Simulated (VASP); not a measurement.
Write the native input for VASP 6.6.1 that does the following.

| Quantity | Value |
| --- | --- |
| Task | single point |
| Functional | PBE |
| Potentials or basis | VASP PAW PBE potentials, release 64 (Fe, O) |
| Cutoff | 600 eV |
| k mesh | 7 × 7 × 7 |
| Occupations | gaussian, width 0.05 eV |
| Spin | collinear spin, antiferromagnetic start |
| Starting moments | [3.81, -3.81, 0.0, 0.0] μB |
| Hubbard terms | Fe d U = 7.0 eV, J = 0.5 eV |
| Dipole correction | no |
| LDAUTYPE | 1 |
| Hund's J | 0.5 |
| Further INCAR settings | ALGO = Normal; EDIFF = 1e-06; NBANDS = 26 |

The structure of FeO lies in POSCAR:

```
FeO
1.0
    2.6124696300      0.0000000000      2.6124696300
    0.0000000000      2.6124696300      2.6124696300
    0.0000000000      0.0000000000      5.2249392600
Fe O
2 2
Direct
    0.0000000000      0.0000000000      0.0000000000
    0.0000000000      0.0000000000      0.5000000000
    0.5000000000      0.5000000000      0.7500000000
    0.5000000000      0.5000000000      0.2500000000
```

The input as run:

INCAR

```
ALGO = Normal
EDIFF = 1E-6
ENCUT = 600
GGA = PE
GGA_COMPAT = F
ISIF = 2
ISMEAR = 0
ISPIN = 2
LASPH = T
LCHARG = T
LDAU = T
LDAUJ = 0.5 0
LDAUL = 2 -1
LDAUPRINT = 1
LDAUTYPE = 1
LDAUU = 7 0
LELF = T
LMAXMIX = 4
LORBIT = 11
LREAL = F
LVHAR = T
LWAVE = F
MAGMOM = 3.81 -3.81 0 0
NBANDS = 26
NELM = 200
PREC = Accurate
SIGMA = 0.05
```

KPOINTS

```
k-points
0
Gamma
  7 7 7
```

Potentials or basis: VASP PAW PBE potentials, release 64 (Fe, O).

The run is started by

```sh
$ cat potpaw_PBE.64/Fe/POTCAR potpaw_PBE.64/O/POTCAR > POTCAR
$ mpirun -np 1 vasp_std > vasp.out
```

Results of the run:

```
Pressure                                              : 12.8 GPa
Band gap on the k mesh                                : zero (filled and empty bands overlap)
Net moment                                            : 0.00 μB per cell
Site moments                                          : Fe +3.78, -3.78; O +0.00 μB
Valence electrons inside the program's atomic spheres : Fe 6.83; O 5.01
```

Caveat: the cell stands under pressure.

Wall time 65 s on 1 thread of Intel Xeon 8481C, with other jobs on the host, peak memory 0.23 GiB.
